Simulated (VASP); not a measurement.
# Si (P6_3/mmc) in VASP: notebook

Si is run at these levels: PBEsol; tasks: single point, relaxation of cell and atoms.

Everything below comes from runs of VASP 6.6.1. Logs are shortened: lines on timing, memory, paths and dates and some standing lists are left out, and cuts for length are marked.

## Step 1: The cell of the first run

The structure is hexagonal, space group P6_3/mmc (No. 194). Conventional cell: a = 3.825 Å, b = 3.825 Å, c = 6.325 Å, α = 90.00°, β = 90.00°, γ = 120.00°. Within 3.1 Å of Si (site symmetry 3m) lie 4 Si at 2.35 to 2.37 Å.

This isn't the form of Si at room conditions, which is diamond.

## Step 2: Single point, PBEsol

File INCAR:

```
ALGO     = Normal         # electronic algorithm
EDIFF    = 1E-6           # SCF threshold, eV
ENCUT    = 520            # plane-wave cutoff, eV
GGA      = PS             # functional
ISIF     = 2              # what is computed and relaxed
ISMEAR   = 0              # smearing method
LASPH    = T              # aspherical terms in the spheres
LCHARG   = T              # write CHGCAR
LELF     = T              # ELF
LREAL    = F              # projectors in reciprocal space
LVHAR    = T            
LWAVE    = F              # write WAVECAR
NBANDS   = 16             # bands
NELM     = 60             # most SCF steps
PREC     = Accurate       # precision mode
SIGMA    = 0.01           # smearing width, eV
```

File KPOINTS:

```
k-points
0
Gamma
  12 12 6
```

File POSCAR:

```
Si
1.0
    3.8245537853      0.0000000000      0.0000000000
   -1.9122768926      3.3121607362      0.0000000000
    0.0000000000      0.0000000000      6.3252491085
Si
4
Direct
    0.6666666667      0.3333333333      0.0630191034
    0.3333333333      0.6666666667      0.5630191034
    0.6666666667      0.3333333333      0.4369808966
    0.3333333333      0.6666666667      0.9369808966
```

Potentials or basis: VASP PAW PBE potentials, release 64 (Si).

Run with:

```
$ cat potpaw_PBE.64/Si/POTCAR > POTCAR
$ mpirun -np 1 vasp_std > vasp.out
```

OUTCAR:

```text
EDIFF = 1E-6
   ENCUT = 520
   GGA = PS
   ISIF = 2
   ISMEAR = 0
   LASPH = T
   LREAL = F
   NELM = 60
   PREC = Accurate

 ion  position               nearest neighbor table
   1  0.667  0.333  0.063-   4 2.35   4 2.35   4 2.35   3 2.37
   2  0.333  0.667  0.563-   3 2.35   3 2.35   3 2.35   4 2.37
   3  0.667  0.333  0.437-   2 2.35   2 2.35   2 2.35   1 2.37
   4  0.333  0.667  0.937-   1 2.35   1 2.35   1 2.35   2 2.37

  LATTYP: Found a hexagonal cell.
 ALAT       =     3.8245537853
 C/A-ratio  =     1.6538528319

  Lattice vectors:

 A1 = (   3.8245537853,   0.0000000000,   0.0000000000)
 A2 = (  -1.9122768926,   3.3121607362,   0.0000000000)
 A3 = (   0.0000000000,   0.0000000000,   6.3252491085)

Analysis of symmetry for initial positions (statically):
=====================================================================
 Subroutine PRICEL returns:
 Original cell was already a primitive cell.

 Routine SETGRP: Setting up the symmetry group for a
 hexagonal supercell.

 Subroutine GETGRP returns: Found 24 space group operations
 (whereof 12 operations were pure point group operations)
 out of a pool of 24 trial point group operations.

The static configuration has the point symmetry D_3d.
 The point group associated with its full space group is D_6h.

Analysis of symmetry for dynamics (positions and initial velocities):
=====================================================================
 Subroutine PRICEL returns:
 Original cell was already a primitive cell.

 Routine SETGRP: Setting up the symmetry group for a
 hexagonal supercell.

 Subroutine GETGRP returns: Found 24 space group operations
 (whereof 12 operations were pure point group operations)
 out of a pool of 24 trial point group operations.

The dynamic configuration has the point symmetry D_3d.
 The point group associated with its full space group is D_6h.

 Subroutine INISYM returns: Found 24 space group operations
 (whereof 12 operations are pure point group operations),
 and found     1 'primitive' translations

----------------------------------------------------------------------------------------

                                     Primitive cell

  volume of cell :      80.1253

  direct lattice vectors                    reciprocal lattice vectors
     3.824553785  0.000000000  0.000000000     0.261468411  0.150958857  0.000000000
    -1.912276893  3.312160736  0.000000000     0.000000000  0.301917715  0.000000000
     0.000000000  0.000000000  6.325249109     0.000000000  0.000000000  0.158096540

  length of vectors
     3.824553785  3.824553785  6.325249109     0.301917715  0.301917715  0.158096540

  position of ions in fractional coordinates (direct lattice)
     0.666666667  0.333333333  0.063019103
     0.333333333  0.666666667  0.563019103
     0.666666667  0.333333333  0.436980897
     0.333333333  0.666666667  0.936980897

  ion indices of the primitive-cell ions
   primitive index   ion index
                 1           1
                 2           2
                 3           3
                 4           4

----------------------------------------------------------------------------------------

 KPOINTS: k-points

Automatic generation of k-mesh.
 Grid dimensions read from file:
 generate k-points for:   12   12    6

 Generating k-lattice:

  Cartesian coordinates                     Fractional coordinates (reciprocal lattice)
     0.021789034  0.012579905  0.000000000     0.083333333 -0.000000000  0.000000000
     0.000000000  0.025159810  0.000000000     0.000000000  0.083333333  0.000000000
     0.000000000  0.000000000  0.026349423     0.000000000  0.000000000  0.166666667

  Length of vectors
     0.025159810  0.025159810  0.026349423

  Shift w.r.t. Gamma in fractional coordinates (k-lattice)
     0.000000000  0.000000000  0.000000000

 Subroutine IBZKPT returns following result:
 ===========================================

 Found     76 irreducible k-points:

 Following reciprocal coordinates:
            Coordinates               Weight
  0.000000  0.000000  0.000000      1.000000
  0.083333  0.000000  0.000000      6.000000
  0.166667  0.000000  0.000000      6.000000
  0.250000  0.000000  0.000000      6.000000
  0.333333  0.000000  0.000000      6.000000
  0.416667  0.000000  0.000000      6.000000
[... 16 lines left out ...]
  0.250000  0.000000  0.166667     12.000000
  0.333333  0.000000  0.166667     12.000000
 [... further k-points ...]
   k-points           NKPTS =     76   k-points in BZ     NKDIM =     76   number of bands    NBANDS=     16
   number of dos      NEDOS =    301   number of ions     NIONS =      4
   total plane-waves  NPLWV =  37632
   dimension x,y,z NGX =    28 NGY =   28 NGZ =   48
   dimension x,y,z NGXF=    56 NGYF=   56 NGZF=   96
   ions per type =               4
   NGX,Y,Z   is equivalent  to a cutoff of  12.17, 12.17, 12.62 a.u.
   NGXF,Y,Z  is equivalent  to a cutoff of  24.34, 24.34, 25.23 a.u.
 SYSTEM =  unknown system
   PREC   = accura    normal or accurate (medium, high low for compatibility)
   ISTART =      0    job   : 0-new  1-cont  2-samecut
   ICHARG =      2    charge: 1-file 2-atom 10-const
   ISPIN  =      1    spin polarized calculation?
   LNONCOLLINEAR =      F non collinear calculations
   LSORBIT =      F    spin-orbit coupling
   LASPH  =      T    aspherical Exc in radial PAW
   ENCUT  =  520.0 eV  38.22 Ry    6.18 a.u.   7.11  7.11 11.76*2*pi/ulx,y,z
   NELM   =     60;   NELMIN=  2; NELMDL= -5     # of ELM steps
   EDIFF  = 0.1E-05   stopping-criterion for ELM
   LREAL  =      F    real-space projection
   EDIFFG = 0.1E-04   stopping-criterion for IOM
   NSW    =      0    number of steps for IOM
   IBRION =     -1    ionic relax: 0-MD 1-quasi-New 2-CG
   NFREE  =      0    steps in history (QN), initial steepest desc. (CG)
   ISIF   =      2    stress and relaxation
   ISYM   =      2    0-nonsym 1-usesym 2-fastsym
   POTIM  = 0.5000    time-step for ionic-motion
   TEBEG  =    0.0;   TEEND  =   0.0 temperature during run
   PSTRESS=    0.0 pullay stress
   NELECT =      16.0000    total number of electrons
   NUPDOWN=      -1.0000    fix difference up-down
   EMIN   =  10.00;   EMAX   =-10.00  energy-range for DOS
   EFERMI =   0.00;   METHOD = LEGACY
   ISMEAR =     0;   SIGMA  =   0.01  broadening in eV -4-tet -1-fermi 0-gaus
   EFERMI_NEDOS =   21; number of points for ismear=-14 and -15
   IALGO  =     38    algorithm
   IMIX   =      4    mixing-type and parameters
     AMIX     =   0.40;   BMIX     =  1.00
     AMIX_MAG =   1.60;   BMIX_MAG =  1.00
  volume/ion in A,a.u.               =      20.03       135.18
  Fermi-wavevector in a.u.,A,eV,Ry     =   0.956882  1.808244 12.457800  0.915622
  Thomas-Fermi vector in A             =   2.085850
   LORBIT       =      0    0 simple, 1 ext, 2 COOP (PROOUT), +10 PAW based schemes
   GGA     = PS    functional components
   LHFCALC =     F    Hartree Fock is set to
   AEXX    =    0.0000 exact exchange contribution
   IVDW    =     0    specifies the selected vdW correction
   LEPSILON=     F    determine dielectric tensor
   LRPA    =     F    only Hartree local field effects (RPA)
 non-spin polarized calculation
 Gauss-broadening in eV      SIGMA  =   0.01
  energy-cutoff  :      520.00
  volume of cell :       80.13
 maximum number of plane-waves:      2187
   NGX = 15   NGY = 15   NGZ = 23

 number of electron      15.9999999 magnetization

 Free energy of the ion-electron system (eV)
  ---------------------------------------------------
  ext. energy  EPLUGINS =         0.00000000
  ---------------------------------------------------
  free energy    TOTEN  =       -22.94860818 eV

  energy without entropy =      -22.94860818  energy(sigma->0) =      -22.94860818

 E-fermi :   6.0987     XC(G=0):  -9.5469

 val. band max:        6.0453066240   @ k =   0.0000   0.0000   0.0000
 cond. band min:       6.3350035811   @ k =   0.5000   0.0000   0.0000
 fundamental gap:      0.2896969571
 Fermi energy:         6.0986677824

 k-point     1 :       0.0000    0.0000    0.0000
  band No.  band energies     occupation
      1      -6.2171      2.00000
      2      -3.9079      2.00000
      3      -1.2461      2.00000
      4       4.5113      2.00000
      5       4.5113      2.00000
      6       5.6831      2.00000
[... 8 lines left out ...]
     15      10.1736      0.00000
     16      11.9029      0.00000

 k-point     2 :       0.0833    0.0000    0.0000
  band No.  band energies     occupation
      1      -6.1356      2.00000
      2      -3.8249      2.00000
      3      -1.2002      2.00000
      4       3.8073      2.00000
      5       4.3376      2.00000
      6       5.4198      2.00000
[... 8 lines left out ...]
     15      10.4881      0.00000
     16      11.3719      0.00000

 k-point     3 :       0.1667    0.0000    0.0000
  band No.  band energies     occupation
      1      -5.8930      2.00000
      2      -3.5773      2.00000
      3      -1.0891      2.00000
      4       2.6025      2.00000
      5       3.9543      2.00000
      6       4.1871      2.00000
[... 8 lines left out ...]
     15      11.3148      0.00000
     16      11.6342      0.00000

 k-point     4 :       0.2500    0.0000    0.0000
  band No.  band energies     occupation
      1      -5.4969      2.00000
      2      -3.1715      2.00000
      3      -1.0361      2.00000
      4       1.5485      2.00000
      5       2.8696      2.00000
      6       3.5521      2.00000
[... 8 lines left out ...]
     15      12.0200      0.00000
     16      12.4710      0.00000
[... 324 lines left out ...]
 k-point    22 :       0.1667    0.0000    0.1667
  band No.  band energies     occupation
      1      -5.8030      2.00000
      2      -3.9134      2.00000
      3      -0.6013      2.00000
      4       2.6993      2.00000
      5       3.7670      2.00000
      6       4.0270      2.00000
[... 8 lines left out ...]
     15      11.1160      0.00000
     16      11.6640      0.00000

 k-point    23 :       0.2500    0.0000    0.1667
  band No.  band energies     occupation
      1      -5.4076      2.00000
      2      -3.5193      2.00000
      3      -0.5941      2.00000
      4       1.7007      2.00000
      5       2.5320      2.00000
      6       3.6260      2.00000
[... 8 lines left out ...]
     15      12.0840      0.00000
     16      12.3248      0.00000

 k-point    24 :       0.3333    0.0000    0.1667
  band No.  band energies     occupation
      1      -4.8790      2.00000
      2      -3.0030      2.00000
      3      -1.0042      2.00000
      4       1.2805      2.00000
      5       1.3781      2.00000
      6       3.3029      2.00000
[... 8 lines left out ...]
     15      13.1326      0.00000
     16      13.1653      0.00000

 [... further k-points ...]
[... 5 lines left out ...]
  --------------------------------------------------------------------------------------
  -------------------------------------------------------------------------------------
  Total        0.0619838      0.0619838      0.0466985      0.0000000      0.0000000      0.0000000
  in kB        1.2394208      1.2394208      0.9337781      0.0000000      0.0000000      0.0000000
  external PRESSURE =       1.1375399 kB  Pullay stress =       0.0000000 kB

 VOLUME and BASIS-vectors are now :
 -----------------------------------------------------------------------------
  energy-cutoff  :      520.00
  volume of cell :       80.13
      direct lattice vectors                 reciprocal lattice vectors
     3.824553785  0.000000000  0.000000000     0.261468411  0.150958857  0.000000000
    -1.912276893  3.312160736  0.000000000     0.000000000  0.301917715  0.000000000
     0.000000000  0.000000000  6.325249109     0.000000000  0.000000000  0.158096540

 POSITION                                       TOTAL-FORCE (eV/Angst)
 -----------------------------------------------------------------------------------
      1.91228      1.10405      0.39861         0.000000      0.000000      0.000685
     -0.00000      2.20811      3.56124        -0.000000     -0.000000      0.000685
      1.91228      1.10405      2.76401         0.000000      0.000000     -0.000685
     -0.00000      2.20811      5.92664        -0.000000     -0.000000     -0.000685
 -----------------------------------------------------------------------------------
    total drift:                               -0.000000      0.000000     -0.000000

  FREE ENERGIE OF THE ION-ELECTRON SYSTEM (eV)
  ---------------------------------------------------
  free  energy   TOTEN  =       -22.9486081803 eV

  energy  without entropy=      -22.9486081803  energy(sigma->0) =      -22.94860818
```

Run time: 35 s. Hardware: 1 thread of Intel Xeon Platinum 8488C (Sapphire Rapids), shared host; peak memory 0.21 GiB.

Results:

```
Free energy            : -22.9486 eV
Pressure               : 0.1 GPa
Band gap on the k mesh : 0.29 eV (least direct gap 0.97 eV)
```

Caveat: semilocal functionals underestimate gaps, and a narrow one can read as zero; the PAW data sets were made with another functional, which shifts forces and pressure a little. A k mesh can miss the band edges.

(Part 1 of 2 ends here.)
